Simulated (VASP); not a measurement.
# Nb5O (P6/mmm) in VASP: relaxation of cell and atoms with PBE

Aim: the relaxation of cell and atoms of Nb5O with PBE.

Everything below comes from runs of VASP 6.6.1. Logs are shortened: lines on timing, memory, paths and dates and some standing lists are left out, and cuts for length are marked.

## 1. The cell of the first run

The structure is hexagonal, space group P6/mmm (No. 191). The conventional cell has a = 4.694 Å, b = 4.694 Å, c = 5.321 Å, α = 90.00°, β = 90.00°, γ = 120.00°. Nb (site symmetry 3m) has 8 Nb at 2.58 to 3.00 Å and 3 O at 3.04 Å within 3.4 Å. Nb (site symmetry 6/mmm) has 2 O at 2.66 Å and 12 Nb at 3.00 Å within 3.5 Å. Within 3.5 Å of O (site symmetry 6/mmm) lie 14 Nb at 2.66 to 3.04 Å.

The cell was generated, and may not be a known phase.

## 2. Relaxation of cell and atoms, PBE

Contents of INCAR:

```
SYSTEM = Nb5O
ALGO = Normal
EDIFF = 1E-6
EDIFFG = -0.01
ENCUT = 600
GGA = PE
IBRION = 2
ISIF = 3
ISMEAR = 0
LASPH = .True.
LCHARG = .False.
LREAL = .False.
LWAVE = .False.
NELM = 80
NSW = 100
PREC = Accurate
SIGMA = 0.1
```

Contents of KPOINTS:

```
k-points
0
Gamma
  12 12 8
  0 0 0
```

Contents of POSCAR:

```
Nb5O
1.0
    4.6938005470      0.0000000000      0.0000000000
   -2.3469002735      4.0649505140      0.0000000000
    0.0000000000      0.0000000000      5.3209974161
Nb O
5 1
Direct
    0.3333333333      0.6666666667      0.2425689750
    0.6666666667      0.3333333333      0.2425689750
    0.6666666667      0.3333333333      0.7574310250
    0.3333333333      0.6666666667      0.7574310250
    0.0000000000      0.0000000000      0.0000000000
    0.0000000000      0.0000000000      0.5000000000
```

Potentials or basis: VASP PAW PBE potentials, release 64 (Nb_sv, O).

On the command line:

```sh
$ cat potpaw_PBE.64/Nb_sv/POTCAR potpaw_PBE.64/O/POTCAR > POTCAR
$ mpirun -np 1 vasp_std > vasp.out
```

OUTCAR:

```text
SYSTEM = Nb5O
   EDIFF = 1E-6
   EDIFFG = -0.01
   ENCUT = 600
   GGA = PE
   IBRION = 2
   ISIF = 3
   ISMEAR = 0
   LASPH = .True.
   LREAL = .False.
   NELM = 80
   NSW = 100
   PREC = Accurate

 ion  position               nearest neighbor table
   1  0.333  0.667  0.243-   4 2.58   2 2.71   2 2.71   2 2.71   4 2.74   5 3.00   5 3.00   5 3.00

   2  0.667  0.333  0.243-   3 2.58   1 2.71   1 2.71   1 2.71   3 2.74   5 3.00   5 3.00   5 3.00

   3  0.667  0.333  0.757-   2 2.58   4 2.71   4 2.71   4 2.71   2 2.74   5 3.00   5 3.00   5 3.00

   4  0.333  0.667  0.757-   1 2.58   3 2.71   3 2.71   3 2.71   1 2.74   5 3.00   5 3.00   5 3.00

   5  0.000  0.000  0.000-   1 3.00   2 3.00   3 3.00   4 3.00   2 3.00   3 3.00   1 3.00   4 3.00
                             2 3.00   3 3.00   1 3.00   4 3.00
   6  0.000  0.000  0.500-

  LATTYP: Found a hexagonal cell.
 ALAT       =     4.6938005470
 C/A-ratio  =     1.1336223947

  Lattice vectors:

 A1 = (   4.6938005470,   0.0000000000,   0.0000000000)
 A2 = (  -2.3469002735,   4.0649505140,   0.0000000000)
 A3 = (   0.0000000000,   0.0000000000,   5.3209974161)

Analysis of symmetry for initial positions (statically):
=====================================================================
 Subroutine PRICEL returns:
 Original cell was already a primitive cell.

 Routine SETGRP: Setting up the symmetry group for a
 hexagonal supercell.

 Subroutine GETGRP returns: Found 24 space group operations
 (whereof 24 operations were pure point group operations)
 out of a pool of 24 trial point group operations.

The static configuration has the point symmetry D_6h.

Analysis of symmetry for dynamics (positions and initial velocities):
=====================================================================
 Subroutine PRICEL returns:
 Original cell was already a primitive cell.

 Routine SETGRP: Setting up the symmetry group for a
 hexagonal supercell.

 Subroutine GETGRP returns: Found 24 space group operations
 (whereof 24 operations were pure point group operations)
 out of a pool of 24 trial point group operations.

The dynamic configuration has the point symmetry D_6h.

 Subroutine INISYM returns: Found 24 space group operations
 (whereof 24 operations are pure point group operations),
 and found     1 'primitive' translations

----------------------------------------------------------------------------------------

                                     Primitive cell

  volume of cell :     101.5250

  direct lattice vectors                    reciprocal lattice vectors
     4.693800547  0.000000000  0.000000000     0.213046973  0.123002727  0.000000000
    -2.346900274  4.064950514  0.000000000     0.000000000  0.246005455  0.000000000
     0.000000000  0.000000000  5.320997416     0.000000000  0.000000000  0.187934690

  length of vectors
     4.693800547  4.693800547  5.320997416     0.246005455  0.246005455  0.187934690

  position of ions in fractional coordinates (direct lattice)
     0.333333333  0.666666667  0.242568975
     0.666666667  0.333333333  0.242568975
     0.666666667  0.333333333  0.757431025
     0.333333333  0.666666667  0.757431025
     0.000000000  0.000000000  0.000000000
     0.000000000  0.000000000  0.500000000

  ion indices of the primitive-cell ions
   primitive index   ion index
                 1           1
                 2           2
                 3           3
                 4           4
                 5           5
                 6           6

----------------------------------------------------------------------------------------

 KPOINTS: k-points

Automatic generation of k-mesh.
 Grid dimensions read from file:
 generate k-points for:   12   12    8

 Generating k-lattice:

  Cartesian coordinates                     Fractional coordinates (reciprocal lattice)
     0.017753914  0.010250227  0.000000000     0.083333333  0.000000000  0.000000000
     0.000000000  0.020500455  0.000000000     0.000000000  0.083333333  0.000000000
     0.000000000  0.000000000  0.023491836     0.000000000  0.000000000  0.125000000

  Length of vectors
     0.020500455  0.020500455  0.023491836

  Shift w.r.t. Gamma in fractional coordinates (k-lattice)
     0.000000000  0.000000000  0.000000000

 Subroutine IBZKPT returns following result:
 ===========================================

 Found     95 irreducible k-points:

 Following reciprocal coordinates:
            Coordinates               Weight
  0.000000  0.000000  0.000000      1.000000
  0.083333  0.000000  0.000000      6.000000
  0.166667  0.000000  0.000000      6.000000
  0.250000  0.000000  0.000000      6.000000
  0.333333  0.000000  0.000000      6.000000
  0.416667  0.000000  0.000000      6.000000
[... 16 lines left out ...]
  0.250000  0.000000  0.125000     12.000000
  0.333333  0.000000  0.125000     12.000000
 [... further k-points ...]
   k-points           NKPTS =     95   k-points in BZ     NKDIM =     95   number of bands    NBANDS=     42
   number of dos      NEDOS =    301   number of ions     NIONS =      6
   total plane-waves  NPLWV =  76800
   dimension x,y,z NGX =    40 NGY =   40 NGZ =   48
   dimension x,y,z NGXF=    80 NGYF=   80 NGZF=   96
   ions per type =               5   1
   NGX,Y,Z   is equivalent  to a cutoff of  14.17, 14.17, 15.00 a.u.
   NGXF,Y,Z  is equivalent  to a cutoff of  28.33, 28.33, 29.99 a.u.
 SYSTEM =  Nb5O
   PREC   = accura    normal or accurate (medium, high low for compatibility)
   ISTART =      0    job   : 0-new  1-cont  2-samecut
   ICHARG =      2    charge: 1-file 2-atom 10-const
   ISPIN  =      1    spin polarized calculation?
   LNONCOLLINEAR =      F non collinear calculations
   LSORBIT =      F    spin-orbit coupling
   LASPH  =      T    aspherical Exc in radial PAW
   ENCUT  =  600.0 eV  44.10 Ry    6.64 a.u.   9.37  9.37 10.63*2*pi/ulx,y,z
   NELM   =     80;   NELMIN=  2; NELMDL= -5     # of ELM steps
   EDIFF  = 0.1E-05   stopping-criterion for ELM
   LREAL  =      F    real-space projection
   EDIFFG = -.1E-01   stopping-criterion for IOM
   NSW    =    100    number of steps for IOM
   IBRION =      2    ionic relax: 0-MD 1-quasi-New 2-CG
   NFREE  =      1    steps in history (QN), initial steepest desc. (CG)
   ISIF   =      3    stress and relaxation
   ISYM   =      2    0-nonsym 1-usesym 2-fastsym
   POTIM  = 0.5000    time-step for ionic-motion
   TEBEG  =    0.0;   TEEND  =   0.0 temperature during run
   PSTRESS=    0.0 pullay stress
   NELECT =      71.0000    total number of electrons
   NUPDOWN=      -1.0000    fix difference up-down
   EMIN   =  10.00;   EMAX   =-10.00  energy-range for DOS
   EFERMI =   0.00;   METHOD = LEGACY
   ISMEAR =     0;   SIGMA  =   0.10  broadening in eV -4-tet -1-fermi 0-gaus
   EFERMI_NEDOS =   21; number of points for ismear=-14 and -15
   IALGO  =     38    algorithm
   IMIX   =      4    mixing-type and parameters
     AMIX     =   0.40;   BMIX     =  1.00
     AMIX_MAG =   1.60;   BMIX_MAG =  1.00
  volume/ion in A,a.u.               =      16.92       114.19
  Fermi-wavevector in a.u.,A,eV,Ry     =   1.453126  2.746010 28.729728  2.111575
  Thomas-Fermi vector in A             =   2.570429
   LORBIT       =      0    0 simple, 1 ext, 2 COOP (PROOUT), +10 PAW based schemes
   GGA     = PE    functional components
   LHFCALC =     F    Hartree Fock is set to
   AEXX    =    0.0000 exact exchange contribution
   IVDW    =     0    specifies the selected vdW correction
   LEPSILON=     F    determine dielectric tensor
   LRPA    =     F    only Hartree local field effects (RPA)
 conjugate gradient relaxation of ions
 non-spin polarized calculation
 Gauss-broadening in eV      SIGMA  =   0.10
  energy-cutoff  :      600.00
  volume of cell :      101.52
 maximum number of plane-waves:      3411
 NGX is ok and might be reduce to    40

--------------------------------------- Ionic step        1  -------------------------------------------

 number of electron      71.0000003 magnetization

 Free energy of the ion-electron system (eV)
  ---------------------------------------------------
  ext. energy  EPLUGINS =         0.00000000
  ---------------------------------------------------
  free energy    TOTEN  =       -53.60740198 eV

  energy without entropy =      -53.58127489  energy(sigma->0) =      -53.59433843

------------------------ aborting loop because EDIFF is reached ----------------------------------------

  FORCE on cell =-STRESS in cart. coord.  units (eV):
  Direction    XX          YY          ZZ          XY          YZ          ZX
  --------------------------------------------------------------------------------------
  -------------------------------------------------------------------------------------
  Total       -0.0566818     -0.0566818     -0.3243401      0.0000000      0.0000000     -0.0000000
  in kB       -0.8945026     -0.8945026     -5.1184477      0.0000000      0.0000000     -0.0000000
  external PRESSURE =      -2.3024843 kB  Pullay stress =       0.0000000 kB

 VOLUME and BASIS-vectors are now :
 -----------------------------------------------------------------------------
  energy-cutoff  :      600.00
  volume of cell :      101.52
      direct lattice vectors                 reciprocal lattice vectors
     4.693800547  0.000000000  0.000000000     0.213046973  0.123002727  0.000000000
    -2.346900274  4.064950514  0.000000000     0.000000000  0.246005455  0.000000000
     0.000000000  0.000000000  5.320997416     0.000000000  0.000000000  0.187934690
[... 81 lines left out ...]
 POSITION                                       TOTAL-FORCE (eV/Angst)
 -----------------------------------------------------------------------------------
     -0.00000      2.70931      1.28871        -0.000000      0.000000      0.011012
      2.34633      1.35465      1.28871        -0.000000      0.000000      0.011012
      2.34633      1.35465      4.02486         0.000000     -0.000000     -0.011012
     -0.00000      2.70931      4.02486         0.000000     -0.000000     -0.011012
      0.00000      0.00000      0.00000         0.000000     -0.000000      0.000000
     -0.00000      0.00000      2.65679         0.000000     -0.000000      0.000000
 -----------------------------------------------------------------------------------
    total drift:                                0.000000     -0.000000      0.000000

  FREE ENERGIE OF THE ION-ELECTRON SYSTEM (eV)
  ---------------------------------------------------
  free  energy   TOTEN  =       -53.6076465370 eV

  energy  without entropy=      -53.5814736390  energy(sigma->0) =      -53.59456009

--------------------------------------- Ionic step        4  -------------------------------------------

 number of electron      71.0000003 magnetization

 Free energy of the ion-electron system (eV)
  ---------------------------------------------------
  ext. energy  EPLUGINS =         0.00000000
  ---------------------------------------------------
  free energy    TOTEN  =       -53.60771169 eV

  energy without entropy =      -53.58138137  energy(sigma->0) =      -53.59454653

 E-fermi :  10.5237     XC(G=0): -12.1737

 val. band max:       10.5179073617   @ k =   0.2500   0.2500   0.3750
 cond. band min:      10.5245756885   @ k =   0.2500   0.0000   0.5000
 fundamental gap:      0.0066683268
 Fermi energy:        10.5237494089

 k-point     1 :       0.0000    0.0000    0.0000
  band No.  band energies     occupation
      1     -44.5142      2.00000
      2     -44.2290      2.00000
      3     -44.0115      2.00000
      4     -43.9723      2.00000
      5     -43.7347      2.00000
      6     -21.1720      2.00000
[... 1069 lines left out ...]
     41      12.4432      0.00000
     42      12.4941      0.00000

 [... further k-points ...]

------------------------ aborting loop because EDIFF is reached ----------------------------------------

  FORCE on cell =-STRESS in cart. coord.  units (eV):
  Direction    XX          YY          ZZ          XY          YZ          ZX
  --------------------------------------------------------------------------------------
  -------------------------------------------------------------------------------------
  Total        0.0011457      0.0011457     -0.0015376      0.0000000      0.0000000      0.0000000
  in kB        0.0181059      0.0181059     -0.0243007      0.0000000      0.0000000      0.0000000
  external PRESSURE =       0.0039704 kB  Pullay stress =       0.0000000 kB

 VOLUME and BASIS-vectors are now :
 -----------------------------------------------------------------------------
  energy-cutoff  :      600.00
  volume of cell :      101.38
      direct lattice vectors                 reciprocal lattice vectors
     4.695167540 -0.000000000  0.000000000     0.212984945  0.122966915 -0.000000000
    -2.347583770  4.066134364 -0.000000000     0.000000000  0.245933831 -0.000000000
    -0.000000000  0.000000000  5.310251635    -0.000000000  0.000000000  0.188314993

 POSITION                                       TOTAL-FORCE (eV/Angst)
 -----------------------------------------------------------------------------------
     -0.00000      2.71076      1.28834        -0.000000      0.000000      0.000974
      2.34758      1.35538      1.28834        -0.000000      0.000000      0.000974
      2.34758      1.35538      4.02191         0.000000     -0.000000     -0.000974
     -0.00000      2.71076      4.02191         0.000000     -0.000000     -0.000974
     -2.34758      4.06613     -0.00000        -0.000000      0.000000      0.000000
     -2.34758      4.06613      2.65513        -0.000000      0.000000      0.000000
 -----------------------------------------------------------------------------------
    total drift:                                0.000000     -0.000000     -0.000000

  FREE ENERGIE OF THE ION-ELECTRON SYSTEM (eV)
  ---------------------------------------------------
  free  energy   TOTEN  =       -53.6077116854 eV

  energy  without entropy=      -53.5813813744  energy(sigma->0) =      -53.59454653

 reached required accuracy - stopping structural energy minimisation
```

Run time: 16 min. Hardware: 1 thread of AMD EPYC 9R45 (Zen 5), shared host; peak memory 0.49 GiB.

Results:

```yaml
Free_energy: -53.6077 eV
Relaxed_volume: 16.90 Å³/atom
Relaxed_cell: a = 4.695 Å, b = 4.695 Å, c = 5.310 Å, α = 90.00°, β = 90.00°, γ = 120.00°
Space_group_after_relaxing_to_0.1_Å: P6/mmm (No. 191)
Energy_gained_by_relaxing: 0.1 meV/atom
Ionic_steps: 4
Pressure_after_relaxing: 0.0 GPa
Band_gap_on_the_k_mesh: zero (an odd number of electrons rules out a gap without spin polarisation)
```

The path:
```csv
step,energy change (eV),largest force (eV/Å),pressure (GPa),volume (Å³)
1,0.0000,0.0076,-0.23,101.52
2,-0.0001,0.0275,0.33,101.17
3,-0.0002,0.0110,0.07,101.33
4,-0.0003,0.0010,0.00,101.38
```

Final structure:
```xyz
6
Lattice="4.6952 0.0000 0.0000 -2.3476 4.0661 0.0000 0.0000 0.0000 5.3103" Properties=species:S:1:pos:R:3 pbc="T T T"
Nb    0.0000    2.7108    1.2883
Nb    2.3476    1.3554    1.2883
Nb    2.3476    1.3554    4.0219
Nb    0.0000    2.7108    4.0219
Nb   -2.3476    4.0661    0.0000
O    -2.3476    4.0661    2.6551
```
